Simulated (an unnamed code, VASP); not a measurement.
**GaAs: VASP beside the unnamed code**

File INCAR:

```
PREC = Accurate
ENCUT = 400
EDIFF = 1E-8
ISMEAR = -1
SIGMA = 0.05
LREAL = F
LASPH = T
NELM = 120
ALGO = Normal
ISIF = 2
LWAVE = F
LCHARG = F
GGA = PE
LEFG = T
NBANDS = 16
GGA_COMPAT = F
```

File KPOINTS:

```
regular mesh
0
Gamma
  11 11 11
```

Contents of POSCAR:

```
GaAs
1.0
   -0.0848055000      2.7844472500      2.7844472500
    2.7844472500     -0.0848055000      2.7844472500
    2.7844472500      2.7844472500     -0.0848055000
Ga As
1 1
Direct
    0.0000000000      0.0000000000      0.0000000000
    0.7500000000      0.7500000000      0.7500000000
```

Input for the unnamed code:

```yaml
crystal:
  lattice:
    - [-0.0848055, 2.78444725, 2.78444725]
    - [2.78444725, -0.0848055, 2.78444725]
    - [2.78444725, 2.78444725, -0.0848055]
  atoms:
    - { symbol: Ga, position: [0.0, 0.0, 0.0] }
    - { symbol: As, position: [0.75, 0.75, 0.75] }
kpoints:
  mp_grid: { grid: [11, 11, 11] }
scf:
  occupations: { method: fermi_dirac, width: 0.05 }
hamiltonian:
  xc: pbe
  pseudopotentials: { kind: paw }
output:
  forces: true
  stress: true
  eigenvalues: true
  efg: { contact_densities: true }
  write_density: true
  write_potential: true
  elf: true
  volumetric_format: npy
```

Change from the starting cell: equal xy, yz and zx shear strains of -3 %, PAW files.

Alike in both runs: task electric field gradients; functional PBE; k mesh 11 × 11 × 11; occupations fermi-dirac, width 0.05 eV; no spin polarisation.

|  | VASP | unnamed code |
| --- | --- | --- |
| version | VASP 6.6.1 | unnamed code |
| potentials or method | VASP PAW PBE potentials, release 64 (Ga_d, As) | PAW with the unnamed code's default frozen-core files, scalar-relativistic |
| plane-wave cutoff (eV) | 400 | 420 |
| valence electrons in the cell | 18 | 28 |

|  | VASP | unnamed code | unnamed code less VASP |
| --- | --- | --- | --- |
| rms of the force components (eV/Å) | 0.285 | 0.283 | -0.0025 |
| size of Vzz on the site where it differs most (V/Å²) | 26.4 | 25.6 | -0.76 |

Atom by atom the forces differ by 0.002 eV/Å (rms over components). With one functional, cell and mesh, what is left measures potentials, basis and numerics. VASP's potentials hold 18 valence electrons a cell and the unnamed code's 28, so a difference there can come from the potentials and not from the codes.

Run times:

|  | VASP | unnamed code |
| --- | --- | --- |
| wall time | not given | 7.5 s |
| run on | 1 core | 1 thread |
| processor | Intel Xeon Platinum 8559C (Emerald Rapids) | Intel Xeon 6975P-C (Granite Rapids) |
| launch command | `mpirun -np 1 vasp_std > vasp.out` | `dft run input.yaml --threads 1 --pin off --max-ram 3072MiB --backend cpu --events-out ev --progress --plain --runs-dir out` |

Each time is that of a single run on a shared host, so it is rough. A time includes anything else that the run computed. The unnamed code was a development build. These times show the scale of the cost.
